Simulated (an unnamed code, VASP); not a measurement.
**One calculation of MgO, two programs**

```xyz
12
Lattice="2.0806 -2.0806 0.0000 2.0806 0.0000 -2.0806 8.7844 8.7844 8.7844" Properties=species:S:1:pos:R:3 pbc="T T T"
Mg    5.2015    1.0403    3.1209
Mg    3.1209    1.0403    1.0403
Mg    7.2822    3.1209    3.1209
Mg   11.4434    5.2015    5.2015
Mg    7.2822    5.2015    5.2015
Mg    3.1209   -1.0403   -1.0403
O     5.2015    1.0403    1.0403
O     1.0403    1.0403    1.0403
O     5.2015    3.1209    3.1209
O     9.3628    5.2015    5.2015
O     9.3628    3.1209    3.1209
O     9.3628    7.2822    7.2822
```

Alike in both runs: task single point; functional LDA; k mesh 9 × 9 × 2; occupations gaussian, width 0.05 eV; no spin polarisation.

```csv
,VASP,unnamed code
version,VASP 6.6.1,unnamed code
potentials or method,"VASP PAW LDA potentials, release 64 (Mg, O), cutoff 520 eV","scalar-relativistic, plane waves, PAW"
valence electrons in the cell,48,96
```

The unnamed code gave:

| Property | Result |
| --- | --- |
| gap on the k mesh at the Fermi level (eV) | 0.55 |
| least direct gap on the mesh (eV) | 0.55 |
| pressure (GPa) | -3.4 |
| traceless stress, the component that is largest in VASP (GPa) | -5.29 |
| rms of the force components (eV/Å) | 0.865 |

Task: Which values does VASP return?

Result: gap on the k mesh at the Fermi level (eV): 0.51; least direct gap on the mesh (eV): 0.51; pressure (GPa): -5.1; traceless stress, the component that is largest in VASP (GPa): -5.29; rms of the force components (eV/Å): 0.866.

LDA's correlation is that of Perdew and Zunger in VASP and of Perdew and Wang (1992) in the unnamed code. Atom by atom the forces differ by 0.006 eV/Å (rms over components). VASP's potentials hold 48 valence electrons a cell and the unnamed code's 96, so a difference there can come from the potentials and not from the codes.

Run times:

- unnamed code: 17 s of wall time on 2 threads of an Arm Neoverse N1, started by `dft run input.yaml --threads 2 --pin off --max-ram 4096MiB --backend cpu --events-out ev --progress --plain --runs-dir out`.

Each time is that of a single run on a shared host, so it is rough. A run may also have computed things that aren't shown. The unnamed code was a development build. These times show the scale of the cost.
